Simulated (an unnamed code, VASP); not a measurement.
## Mo8S15O: VASP beside the unnamed code

```xyz
24
Lattice="6.3380 0.0000 0.0000 -3.1690 5.4889 0.0000 0.0000 0.0000 12.3240" Properties=species:S:1:pos:R:3 pbc="T T T"
Mo    0.0000    1.8296    3.0775
Mo   -1.5842    4.5742    3.0838
Mo    3.1690    1.8293    3.0838
Mo    1.5842    4.5742    3.0838
Mo    1.5338    0.9441    9.2052
Mo    0.0000    3.6007    9.2052
Mo    4.8042    0.9441    9.2052
Mo    3.1690    3.6592    9.1956
O     0.0000    1.8296    8.1059
S    -1.5826    4.5752    7.6371
S     3.1690    1.8274    7.6371
S     1.5826    4.5752    7.6371
S     1.5869    0.9134    1.5202
S     0.0000    3.6620    1.5202
S     4.7511    0.9134    1.5202
S     3.1690    3.6592    1.5207
S     0.0000    1.8296   10.8455
S    -1.5649    4.5854   10.7417
S     3.1690    1.8069   10.7417
S     1.5649    4.5854   10.7417
S     1.5805    0.9171    4.6446
S     0.0000    3.6546    4.6446
S     4.7575    0.9171    4.6446
S     3.1690    3.6592    4.6451
```

Alike in both runs: task electric field gradients; functional r2SCAN; k mesh 4 × 4 × 2; occupations fermi-dirac, width 0.01 eV; no spin polarisation.

|  | VASP | unnamed code |
| --- | --- | --- |
| version | VASP 6.6.1 | unnamed code |
| potentials or method | VASP PAW PBE potentials, release 64 (Mo_sv, O, S) | plane-wave PAW, scalar-relativistic |
| plane-wave cutoff (eV) | 520 | 500 |
| valence electrons in the cell | 208 | 208 |

```tsv
	VASP	unnamed code	unnamed code less VASP
gap on the k mesh at the Fermi level (eV)	0.95	0.94	-0.014
pressure (GPa)	-0.6	-0.7	-0.09
traceless stress, the component that is largest in VASP (GPa)	0.94	1.01	+0.068
rms of the force components (eV/Å)	0.081	0.086	+0.0048
size of Vzz on the site where it differs most (V/Å²)	79.0	76.7	-2.36
```

VASP's potentials were made for PBE, not for r2SCAN. Atom by atom the forces differ by 0.015 eV/Å (rms over components). The functional is the same, so the differences come from potentials, cutoffs and numerics.

Run times:

|  | VASP | unnamed code |
| --- | --- | --- |
| wall time | not given | 133 s |
| run on | 1 MPI rank | 1 thread |
| processor | AMD EPYC 7R13 (Zen 3) | Arm Neoverse V2 |
| GPUs | 1 NVIDIA H100 GPU | none |
| launch command | `mpirun -np 1 vasp_std > vasp.out` | `dft run input.yaml --threads 1 --pin off --max-ram 3072MiB --backend cpu --events-out ev --progress --plain --runs-dir out` |

Each run was timed once on a host shared with other jobs, which can slow it. A time includes anything else that the run computed. The unnamed code was a development build. These times show the scale of the cost.
